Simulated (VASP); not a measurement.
# ZrSi2: single point with PBE

ZrSi2, a sheet with vacuum:

```
Zr Si
1.0
     4.17162    0.00000    0.00000
     0.00000    4.17162    0.00000
     0.00000    0.00000   17.00000
Zr Si
1 2
Direct
  0.00000 0.00000 0.50000
  0.50000 0.50000 0.56580
  0.50000 0.50000 0.43420
```

The cell was generated, and may not be a known phase.

| Quantity | Value |
| --- | --- |
| Program | VASP 6.6.1 |
| Task | single point |
| Functional | PBE |
| Potentials or basis | VASP PAW PBE potentials, release 64 (Zr_sv, Si) |
| Cutoff | 400 eV |
| k mesh | 4 × 4 × 1 |
| Occupations | gaussian, width 0.1 eV |
| Spin | no spin polarisation |

```
Largest force          : 0.473 eV/Å
Band gap on the k mesh : zero (bands 10 and 11 overlap by 0.06 eV)
```

Forces on the atoms (eV/Å):
```
Zr   0.000  0.000  0.000
Si   0.000  0.000  0.473
Si   0.000  0.000 -0.473
```

Levels at points of the mesh, in eV from the Fermi level:
| k point | band 6 | band 7 | band 8 | band 9 | band 10 | band 11 | band 12 | band 13 | band 14 | band 15 |
| --- | --- | --- | --- | --- | --- | --- | --- | --- | --- | --- |
| (0.00, 0.00, 0.00) | -4.93 | -1.43 | -0.75 | -0.16 | -0.16 | 0.17 | 0.17 | 0.73 | 1.81 | 2.45 |
| (0.50, 0.00, 0.00) | -4.68 | -3.78 | -1.82 | -0.36 | 0.00 | 0.51 | 0.83 | 1.35 | 1.70 | 3.25 |
| (0.50, 0.50, 0.00) | -3.80 | -2.27 | -2.27 | -1.25 | -1.25 | -0.02 | 0.78 | 1.87 | 1.96 | 2.37 |

Wall time 61 s on 1 thread of Intel Xeon 8481C (shared host), peak memory 0.27 GiB.

Caveat: the k points lie up to 0.38 Å⁻¹ apart.
